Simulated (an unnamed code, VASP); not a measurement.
**TiAl in VASP and in the unnamed code**

```
CELL_PARAMETERS angstrom
2.84782 0.00000 0.00000
-1.42391 2.46629 0.00000
0.00000 0.00000 4.61994
ATOMIC_POSITIONS crystal
Ti 0.00000 0.00000 0.00541
Al 0.33333 0.66667 0.50000
```

Change from the starting cell: all Ti atoms moved +0.025 Å, as atom 1 along Cartesian [0 0 1].

Alike in both runs: task single point; functional PBEsol; k mesh 24 × 24 × 14; occupations gaussian, width 0.15 eV; no spin polarisation.

```csv
,VASP,unnamed code
version,VASP 6.6.1,unnamed code
potentials or method,"VASP PAW PBE potentials, release 64 (Ti_sv, Al)","scalar-relativistic, plane waves, PAW"
plane-wave cutoff (eV),500,420
valence electrons in the cell,15,15
```

|  | VASP | unnamed code | unnamed code less VASP |
| --- | --- | --- | --- |
| gap on the k mesh at the Fermi level (eV) | none | none | - |
| pressure (GPa) | 0.1 | 0.1 | -0.01 |
| traceless stress, the component that is largest in VASP (GPa) | -0.05 | -0.13 | -0.072 |
| rms of the force components (eV/Å) | 0.107 | 0.107 | -0.0003 |

VASP's potentials were made for PBE, not for PBEsol. Atom by atom the forces differ by 0.000 eV/Å (rms over components). A gap of «none» marks a metal or a gap that the smearing closes.

Time and hardware:

- unnamed code: 34 s of wall time on 1 thread of an Arm Neoverse V2, started by `dft run input.yaml --threads 1 --pin off --max-ram 2560MiB --backend cpu --events-out ev --progress --plain --runs-dir out`.

Each time is that of a single run on a host shared with other jobs, which can slow it. A time includes anything else that the run computed. The unnamed code was a development build.
